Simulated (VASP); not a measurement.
Set up this calculation in VASP 6.6.1, as the native input.

| Quantity | Value |
| --- | --- |
| Task | single point |
| Functional | PBE |
| Dispersion | D3(BJ) |
| Potentials or basis | VASP PAW PBE potentials, release 64 (Cd, Te, H) |
| Cutoff | 400 eV |
| k mesh | 6 × 6 × 1 |
| Occupations | gaussian, width 0.05 eV |
| Spin | no spin polarisation |
| Dipole correction | yes |
| Further INCAR settings | ALGO = Normal; EDIFF = 1e-06; NBANDS = 18; NELMDL = -8 |

The structure of CdTeH2 lies in POSCAR:

```
CdTeH2
1.0
    4.6795477151      0.0000000000      0.0000000000
   -2.3397738575      4.0526071995      0.0000000000
    0.0000000000      0.0000000000     18.5299487853
Cd Te H
1 1 2
Direct
    0.3333333333      0.6666666667      0.2444663414
    0.6666666667      0.3333333333      0.2158667596
   -0.1140623745      0.1140623745      0.2860206926
    0.1140623745     -0.1140623745      0.2860206926
```

One way to write it, as run:

INCAR

```
SYSTEM = CdTeH2
  PREC = Accurate
  ENCUT = 400
  EDIFF = 1E-6
  ISMEAR = 0
  SIGMA = 0.05
  LREAL = .FALSE.
  LASPH = .TRUE.
  NELM = 120
  ALGO = Normal
  ISIF = 2
  LWAVE = .FALSE.
  LCHARG = .FALSE.
  LDIPOL = .TRUE.
  IDIPOL = 3
  DIPOL = 0.5 0.5 0.258
  GGA = PE
  IVDW = 12
  NBANDS = 18
  GGA_COMPAT = .FALSE.
  NELMDL = -8
```

KPOINTS

```
Automatic mesh
0
G
  6 6 1
  0 0 0
```

Potentials or basis: VASP PAW PBE potentials, release 64 (Cd, Te, H).

Command:

```sh
$ cat potpaw_PBE.64/Cd/POTCAR potpaw_PBE.64/Te/POTCAR potpaw_PBE.64/H/POTCAR > POTCAR
$ mpirun -np 1 vasp_std > vasp.out
```

It gave:

| Item | Value |
| --- | --- |
| Largest force | 1.221 eV/Å |
| Band gap on the k mesh | zero (bands 10 and 11 overlap by 0.16 eV) |
| Dispersion energy per atom | -0.115 eV |

Caveat: spin-orbit coupling is left out, which moves the levels of the heavy elements.

Run time: 100 s on 1 thread of Intel(R) Xeon(R) 6975P-C (Granite Rapids) (shared host), peak memory 0.37 GiB.
